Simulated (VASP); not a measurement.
Write the native input for VASP 6.6.1 that does the following.

```
Task                   : single point
Functional             : RPBE
Dispersion             : D4
Potentials or basis    : VASP PAW PBE potentials, release 64 (Hf_pv, O)
Cutoff                 : 520 eV
k mesh                 : 5 × 5 × 5
Occupations            : fermi-dirac, width 0.05 eV
Spin                   : no spin polarisation
Dipole correction      : no
Further INCAR settings : ALGO = Normal; EDIFF = 1e-06; NBANDS = 56
```

The structure of HfO2 lies in POSCAR:

```
HfO2
1.0
    5.1853498288      0.0000000000      0.0000000000
    0.0000000000      5.2539407204      0.0000000000
   -0.8699625537      0.0000000000      5.2824785238
Hf O
4 8
Direct
    0.2755000000      0.4603000000      0.7080000000
    0.7245000000      0.9603000000      0.7920000000
    0.7245000000      0.5397000000      0.2920000000
    0.2755000000      0.0397000000      0.2080000000
    0.0742000000      0.1684000000      0.8467000000
    0.9258000000      0.6684000000      0.6533000000
    0.9258000000      0.8316000000      0.1533000000
    0.0742000000      0.3316000000      0.3467000000
    0.4487000000      0.7419000000      0.9801000000
    0.5513000000      0.2419000000      0.5199000000
    0.5513000000      0.2581000000      0.0199000000
    0.4487000000      0.7581000000      0.4801000000
```

The input as run:

INCAR

```
SYSTEM = HfO2
PREC = Accurate
ENCUT = 520
EDIFF = 1E-6
ISMEAR = -1
SIGMA = 0.05
LREAL = .False.
LASPH = .True.
NELM = 80
ALGO = Normal
ISIF = 2
LWAVE = .False.
LCHARG = .False.
GGA = RP
IVDW = 13
NBANDS = 56
```

KPOINTS

```
Automatic mesh
0
Gamma
  5 5 5
  0 0 0
```

Potentials or basis: VASP PAW PBE potentials, release 64 (Hf_pv, O).

Launch:

```console
$ cat potpaw_PBE.64/Hf_pv/POTCAR potpaw_PBE.64/O/POTCAR > POTCAR
$ mpirun -np 1 vasp_std > vasp.out
```

Results of the run:

```yaml
Pressure: -8.3 GPa
Largest_force: 0.370 eV/Å
Band_gap_on_the_k_mesh: 4.11 eV (least direct gap 4.18 eV)
Dispersion_energy_per_atom: -0.365 eV
```

Caveat: the cell stands under tension; the PAW data sets were made with another functional, which shifts forces and pressure a little; spin-orbit coupling is left out, which moves the levels of the heavy elements.

Wall time 4.2 min on 1 thread of Intel(R) Xeon(R) Platinum 8559C (Emerald Rapids), with other jobs on the host, peak memory 0.38 GiB.
